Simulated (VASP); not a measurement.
# CuI (F-43m) in VASP: further runs, part 2 of 2

VASP 6.6.1. The steps go on from the part before.

### Step 4. Single point, PBE+D3(BJ)

This run uses another cell than the first one, of 27.86 Å³/atom.

INCAR

```
SYSTEM = CuI
PREC = Accurate
ENCUT = 600
EDIFF = 1E-6
ISMEAR = 0
SIGMA = 0.1
LREAL = .False.
LASPH = .True.
NELM = 120
ALGO = Normal
ISIF = 2
LWAVE = .False.
LCHARG = .True.
GGA = PE
IVDW = 12
LELF = .True.
LVHAR = .True.
NBANDS = 16
GGA_COMPAT = .False.
```

KPOINTS

```
regular mesh
0
Gamma
  6 6 6
  0 0 0
```

POSCAR

```
CuI
1.0
    0.0000000000      3.0315000000      3.0315000000
    3.0315000000      0.0000000000      3.0315000000
    3.0315000000      3.0315000000      0.0000000000
Cu I
1 1
Direct
    0.2500000000      0.2500000000      0.2500000000
    0.0000000000      0.0000000000      0.0000000000
```

Potentials or basis: VASP PAW PBE potentials, release 64 (Cu, I).

Command:

```console
$ cat potpaw_PBE.64/Cu/POTCAR potpaw_PBE.64/I/POTCAR > POTCAR
$ mpirun -np 1 vasp_std > vasp.out
```

OUTCAR:

```text
SYSTEM = CuI
   PREC = Accurate
   ENCUT = 600
   EDIFF = 1E-6
   ISMEAR = 0
   LREAL = .False.
   LASPH = .True.
   NELM = 120
   ISIF = 2
   GGA = PE
   IVDW = 12
 IVDW          = 12

 ion  position               nearest neighbor table
   1  0.250  0.250  0.250-   2 2.63   2 2.63   2 2.63   2 2.63
   2  0.000  0.000  0.000-   1 2.63   1 2.63   1 2.63   1 2.63

  LATTYP: Found a face centered cubic cell.
 ALAT       =     6.0630000000

  Lattice vectors:

 A1 = (   0.0000000000,   3.0315000000,   3.0315000000)
 A2 = (   3.0315000000,   0.0000000000,   3.0315000000)
 A3 = (   3.0315000000,   3.0315000000,   0.0000000000)

Analysis of symmetry for initial positions (statically):
=====================================================================
 Subroutine PRICEL returns:
 Original cell was already a primitive cell.

 Routine SETGRP: Setting up the symmetry group for a
 face centered cubic supercell.

 Subroutine GETGRP returns: Found 24 space group operations
 (whereof 24 operations were pure point group operations)
 out of a pool of 48 trial point group operations.

The static configuration has the point symmetry T_d .

Analysis of symmetry for dynamics (positions and initial velocities):
=====================================================================
 Subroutine PRICEL returns:
 Original cell was already a primitive cell.

 Routine SETGRP: Setting up the symmetry group for a
 face centered cubic supercell.

 Subroutine GETGRP returns: Found 24 space group operations
 (whereof 24 operations were pure point group operations)
 out of a pool of 48 trial point group operations.

The dynamic configuration has the point symmetry T_d .

 Subroutine INISYM returns: Found 24 space group operations
 (whereof 24 operations are pure point group operations),
 and found     1 'primitive' translations

[... 103 lines left out ...]
   IMIX   =      4    mixing-type and parameters
     AMIX     =   0.40;   BMIX     =  1.00
     AMIX_MAG =   1.60;   BMIX_MAG =  1.00
  volume/ion in A,a.u.               =      27.86       188.00
  Fermi-wavevector in a.u.,A,eV,Ry     =   1.123306  2.122741 17.168055  1.261816
  Thomas-Fermi vector in A             =   2.259971
   LORBIT       =      0    0 simple, 1 ext, 2 COOP (PROOUT), +10 PAW based schemes
   GGA     = PE    functional components
   LHFCALC =     F    Hartree Fock is set to
   AEXX    =    0.0000 exact exchange contribution
   IVDW    =    12    specifies the selected vdW correction
   LEPSILON=     F    determine dielectric tensor
   LRPA    =     F    only Hartree local field effects (RPA)
 non-spin polarized calculation
 Gauss-broadening in eV      SIGMA  =   0.10
  energy-cutoff  :      600.00
  volume of cell :       55.72
 maximum number of plane-waves:      1874
 NGX is ok and might be reduce to    36

 number of electron      18.0000006 magnetization

 Free energy of the ion-electron system (eV)
  ---------------------------------------------------
  ext. energy  EPLUGINS =         0.00000000
  ---------------------------------------------------
  free energy    TOTEN  =        -5.55972587 eV

  energy without entropy =       -5.55972587  energy(sigma->0) =       -5.55972587

 E-fermi :   4.8679     XC(G=0):  -8.9362

 val. band max:        4.4318319724   @ k =   0.0000   0.0000   0.0000
 cond. band min:       5.5746101955   @ k =   0.0000   0.0000   0.0000
 fundamental gap:      1.1427782231
 Fermi energy:         4.8678861168

 k-point     1 :       0.0000    0.0000    0.0000
  band No.  band energies     occupation
      1      -9.5782      2.00000
      2       0.7932      2.00000
      3       0.7932      2.00000
      4       0.7932      2.00000
      5       2.5810      2.00000
      6       2.5810      2.00000
[... 281 lines left out ...]
      3       0.1590      2.00000
      4       0.6158      2.00000
      5       2.5356      2.00000
      6       2.5404      2.00000
[... 8 lines left out ...]
     15      15.9430      0.00000
     16      16.4780      0.00000

------------------------ aborting loop because EDIFF is reached ----------------------------------------

 Edisp (eV)   -0.68425

 E8    (eV) :    -0.2999

  FORCE on cell =-STRESS in cart. coord.  units (eV):
  Direction    XX          YY          ZZ          XY          YZ          ZX
  --------------------------------------------------------------------------------------
  -------------------------------------------------------------------------------------
  Total      -0.65547    -0.65547    -0.65547     0.00000     0.00000     0.00000
  in kB     -18.84767   -18.84767   -18.84767     0.00000     0.00000     0.00000
  external pressure =      -18.85 kB  Pullay stress =        0.00 kB

 VOLUME and BASIS-vectors are now :
 -----------------------------------------------------------------------------
  energy-cutoff  :      600.00
  volume of cell :       55.72
      direct lattice vectors                 reciprocal lattice vectors
     0.000000000  3.031500000  3.031500000    -0.164934851  0.164934851  0.164934851
     3.031500000  0.000000000  3.031500000     0.164934851 -0.164934851  0.164934851
     3.031500000  3.031500000  0.000000000     0.164934851  0.164934851 -0.164934851

 POSITION                                       TOTAL-FORCE (eV/Angst)
 -----------------------------------------------------------------------------------
      1.51575      1.51575      1.51575        -0.000000     -0.000000     -0.000000
      0.00000      0.00000      0.00000         0.000000      0.000000      0.000000
 -----------------------------------------------------------------------------------
    total drift:                                0.000000      0.000000      0.000000

  FREE ENERGIE OF THE ION-ELECTRON SYSTEM (eV)
  ---------------------------------------------------
  free  energy   TOTEN  =        -6.2439742816 eV

  energy  without entropy=       -6.2439742816  energy(sigma->0) =       -6.24397428
```

OSZICAR:

```text
N       E                     dE             d eps       ncg     rms          rms(c)
DAV:   1     0.965777362861E+02    0.96578E+02   -0.81301E+03   512   0.133E+03
DAV:   2     0.799710156671E+00   -0.95778E+02   -0.86948E+02   536   0.238E+02
DAV:   3    -0.558874283730E+01   -0.63885E+01   -0.62862E+01   704   0.647E+01
DAV:   4    -0.576676705421E+01   -0.17802E+00   -0.17793E+00   608   0.978E+00
DAV:   5    -0.577635925969E+01   -0.95922E-02   -0.95919E-02   808   0.259E+00    0.522E+00
DAV:   6    -0.570093948050E+01    0.75420E-01   -0.26237E+00   552   0.441E+01    0.337E+00
DAV:   7    -0.556039990873E+01    0.14054E+00   -0.63278E-01   544   0.264E+01    0.167E+00
DAV:   8    -0.556167996342E+01   -0.12801E-02   -0.33890E-02   808   0.251E+00    0.438E-01
DAV:   9    -0.555954547229E+01    0.21345E-02   -0.80281E-03   648   0.267E+00    0.136E-01
DAV:  10    -0.555972224795E+01   -0.17678E-03   -0.56263E-04   616   0.147E-01    0.369E-02
DAV:  11    -0.555972725153E+01   -0.50036E-05   -0.16940E-04   632   0.373E-01    0.303E-02
DAV:  12    -0.555972626513E+01    0.98639E-06   -0.11240E-05   816   0.568E-02    0.221E-02
DAV:  13    -0.555972519821E+01    0.10669E-05   -0.55306E-06   624   0.717E-02    0.534E-03
DAV:  14    -0.555972587241E+01   -0.67420E-06   -0.19919E-06   600   0.224E-02
   1 F= -.62439743E+01 E0= -.62439743E+01  d E =-.432789E-11
```

Wall time 24 s (1 thread of Intel Xeon (Emerald Rapids), shared host); peak memory 0.21 GiB.

Results:

* Free energy: -6.2440 eV
* Pressure: -1.9 GPa
* Band gap on the k mesh: 1.14 eV
* Dispersion energy per atom: -0.342 eV

Levels at points of the mesh, in eV from the valence-band top:
```csv
k point,band 5,band 6,band 7,band 8,band 9,band 10,band 11,band 12,band 13,band 14
"(0.00, 0.00, 0.00)",-1.85,-1.85,0.00,0.00,0.00,1.14,4.87,4.87,4.87,8.18
"(0.50, 0.00, 0.00)",-1.82,-1.82,-1.78,-0.71,-0.71,2.16,5.41,5.41,7.40,9.12
"(0.50, 0.50, 0.00)",-1.88,-1.79,-1.76,-1.50,-1.50,2.72,2.91,9.19,9.76,9.76
```

Caveat: spin-orbit coupling is left out, which moves the levels of the heavy elements. Expect the measured gap to be larger: semilocal functionals such as PBE lack the derivative discontinuity.

### Step 5. The runs side by side

```tsv
task	cell	k mesh	smearing	gap on the mesh (eV)	pressure (GPa)
single point	a = 4.221 Å, angles 60.0°, 2 atoms	8 × 8 × 8	gaussian 0.02 eV	1.27	0.0
relaxation of cell and atoms	relaxed from a = 4.287 Å, angles 60.0°, 2 atoms	8 × 8 × 8	gaussian 0.02 eV	1.27	0.0
single point	a = 4.287 Å, angles 60.0°, 2 atoms	6 × 6 × 6	gaussian 0.1 eV	1.14	-1.9
```

Alike in all rows: level PBE+D3(BJ); potentials or basis VASP PAW PBE potentials, release 64 (Cu, I); no spin polarisation; cutoff (eV) 600.

Caveats: spin-orbit coupling is left out, which moves the levels of the heavy elements.

Absolute energies hang on the potentials; compare differences alone.
